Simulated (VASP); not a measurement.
Mg:

```
Mg
1.0
     3.17926    0.00000    0.00000
    -1.58963    2.75332    0.00000
     0.00000    0.00000    5.15689
Mg
2
Direct
  0.33333 0.66667 0.25000
  0.66667 0.33333 0.75000
```

Base run:

```yaml
Program: VASP 6.6.1
Functional: r2SCAN
Potentials_or_basis: VASP PAW PBE potentials, release 64 (Mg)
Cutoff: 520 eV
k_mesh: 11 × 11 × 6
Occupations: fermi-dirac, width 0.6 eV
Spin: no spin polarisation
```

Its results: band gap on the k mesh zero (bands 2 and 3 overlap by 2.07 eV); pressure 0.8 GPa.

Question: The run is repeated on the same cell with these changes: occupations from fermi-dirac, width 0.6 eV to gaussian, width 1 eV. What comes out?

Answer: Band gap on the k mesh zero (bands 2 and 3 overlap by 2.07 eV); pressure 0.2 GPa.

Caveats: so wide a smearing shifts energies and pressures; the PAW data sets were made with another functional, which shifts forces and pressure a little.

Of two timed runs behind this (r2SCAN single point; inputs of 2 atoms), the shorter needed 58 s of wall time and the longer 97 s, on one MPI rank of Intel Xeon 8481C. Launch command: `mpirun -np 1 vasp_std > vasp.out`. The hosts were shared with other jobs.
